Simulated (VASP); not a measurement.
A run of VASP 6.6.1:

INCAR

```
SYSTEM = Te2W
PREC = Accurate
ENCUT = 400
EDIFF = 1E-6
ISMEAR = 0
SIGMA = 0.1
LREAL = .False.
LASPH = .True.
NELM = 120
ALGO = Normal
ISIF = 2
LWAVE = .False.
LCHARG = .True.
LDIPOL = .True.
IDIPOL = 3
DIPOL = 0.5 0.5 0.500
GGA = PE
IVDW = 12
LELF = .True.
LVHAR = .True.
LVACPOTAV = .True.
NBANDS = 20
GGA_COMPAT = .False.
NELMDL = -8
```

File KPOINTS:

```
regular mesh
0
Gamma
  12 12 1
  0 0 0
```

POSCAR

```
Te2W
1.0
    3.3856946957      0.0000000000      0.0000000000
   -1.6928473478      2.9320976159      0.0000000000
    0.0000000000      0.0000000000     32.0000000000
W Te
1 2
Direct
    0.0000000000      0.0000000000      0.5000000000
    0.3333333333      0.6666666667      0.5597031215
    0.6666666667      0.3333333333      0.4402968785
```

Potentials or basis: VASP PAW PBE potentials, release 64 (W_sv, Te).

The run is started by

```sh
$ cat potpaw_PBE.64/W_sv/POTCAR potpaw_PBE.64/Te/POTCAR > POTCAR
$ mpirun -np 1 vasp_std > vasp.out
```

Hardware: 1 thread of AMD EPYC 9R45 96-Core Processor (Zen 5), on a shared host.

**Question.** How long does it take, and how much memory?

**Answer.** Wall time 2 min on 1 thread of AMD EPYC 9R45 96-Core Processor (Zen 5), on a shared host, peak memory 0.34 GiB. Counts: scf iterations 26, k points 19.
